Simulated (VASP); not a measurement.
A run of VASP 6.6.1 is set up as follows.

The input POSCAR:

```
LiMgBN2
1.0
   -1.8660603760      1.8660603760      4.3837852034
    1.8660603760     -1.8660603760      4.3837852034
    1.8660603760      1.8660603760     -4.3837852034
Li Mg B N
1 1 1 2
Direct
    0.2500000000      0.7500000000      0.5000000000
    0.7500000000      0.2500000000      0.5000000000
    0.5000000000      0.5000000000      0.0000000000
    0.6508939408      0.6508939408      0.0000000000
    0.3491060592      0.3491060592      0.0000000000
```

File INCAR.step1:

```
PREC     = Accurate       # precision mode
ENCUT    = 520            # plane-wave cutoff, eV
ISMEAR   = 0              # smearing method
SIGMA    = 0.01           # smearing width, eV
LREAL    = F              # projectors in reciprocal space
LASPH    = T              # aspherical terms in the spheres
NELM     = 100            # most SCF steps
NBANDS   = 17             # bands
GGA      = PE             # functional
ALGO     = Normal         # electronic algorithm
EDIFF    = 1E-4           # SCF threshold, eV
LWAVE    = T              # write WAVECAR
LCHARG   = F              # write CHGCAR
```

Contents of INCAR.step2:

```
PREC     = Accurate       # precision mode
ENCUT    = 520            # plane-wave cutoff, eV
EDIFF    = 1E-7           # SCF threshold, eV
ISMEAR   = 0              # smearing method
SIGMA    = 0.01           # smearing width, eV
LREAL    = F              # projectors in reciprocal space
LASPH    = T              # aspherical terms in the spheres
NELM     = 100            # most SCF steps
ALGO     = Normal         # electronic algorithm
ISIF     = 2              # what is computed and relaxed
LWAVE    = F              # write WAVECAR
LCHARG   = T              # write CHGCAR
METAGGA  = R2SCAN         # meta-GGA
LMIXTAU  = T            
LELF     = T              # ELF
LVHAR    = T            
NBANDS   = 17             # bands
ISTART   = 1
```

File KPOINTS:

```
Automatic mesh
0
Gamma
  8 8 8
```

Potentials or basis: VASP PAW PBE potentials, release 64 (Li_sv, Mg, B, N).

Command:

```sh
$ cat potpaw_PBE.64/Li_sv/POTCAR potpaw_PBE.64/Mg/POTCAR potpaw_PBE.64/B/POTCAR potpaw_PBE.64/N/POTCAR > POTCAR
$ cp INCAR.step1 INCAR
$ mpirun -np 1 vasp_std > vasp.out
$ cp INCAR.step2 INCAR
$ mpirun -np 1 vasp_std > vasp.out
```

Problem. What does it give for the largest force?

Solution. 0.557 eV/Å.

Problem. Predict the band gap on the k mesh.

Solution. 3.06 eV (least direct gap 3.93 eV).

Forces in eV/Å, atoms in the order of the input:
```
Li   0.000  0.000  0.000
Mg   0.000  0.000  0.000
B    0.000  0.000  0.000
N    0.000  0.000  0.557
N    0.000  0.000 -0.557
```

Caveat: the PAW data sets were made with another functional, which shifts forces and pressure a little. A k mesh can miss the band edges.

Time and hardware: the r2SCAN single point behind this (5 atoms in its input) needed 3.4 min on one MPI rank of Intel Xeon 6975P-C (Granite Rapids). The host was shared with other jobs.
